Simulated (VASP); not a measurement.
Ge, 4 atoms in the cell. The structure is orthorhombic, space group Fmmm (No. 69). The conventional cell has a = 5.042 Å, b = 5.531 Å, c = 9.805 Å, α = 90.00°, β = 90.00°, γ = 90.00°. Within 3.8 Å of Ge (site symmetry mm2) lie 16 Ge at 2.60 to 3.74 Å. Within 3.3 Å of Ge (site symmetry m2m) lie 8 Ge at 2.51 to 3.03 Å. 

* Program: VASP 6.6.1
* Task: single point
* Functional: r2SCAN
* Potentials or basis: VASP PAW PBE potentials, release 64 (Ge_d)
* Cutoff: 520 eV
* k mesh: 6 × 6 × 6
* Occupations: gaussian, width 0.1 eV
* Spin: no spin polarisation
* Dipole correction: no
* Further INCAR settings: ALGO = Normal; EDIFF = 1e-06; NBANDS = 36

Potentials or basis: VASP PAW PBE potentials, release 64 (Ge_d).

The run is started by

```console
$ cat potpaw_PBE.64/Ge_d/POTCAR > POTCAR
$ cp INCAR.step1 INCAR
$ mpirun -np 1 vasp_std > vasp.out
$ cp INCAR.step2 INCAR
$ mpirun -np 1 vasp_std > vasp.out
```

Hardware: 1 thread of Intel(R) Xeon(R) Platinum 8375C CPU @ 2.90GHz (Ice Lake), with other jobs on the host.

Question: Estimate the wall time of this run.

Answer: Run time: 6 min on 1 thread of Intel(R) Xeon(R) Platinum 8375C CPU @ 2.90GHz (Ice Lake), on a shared host, peak memory 0.27 GiB. Counts: k points 46.
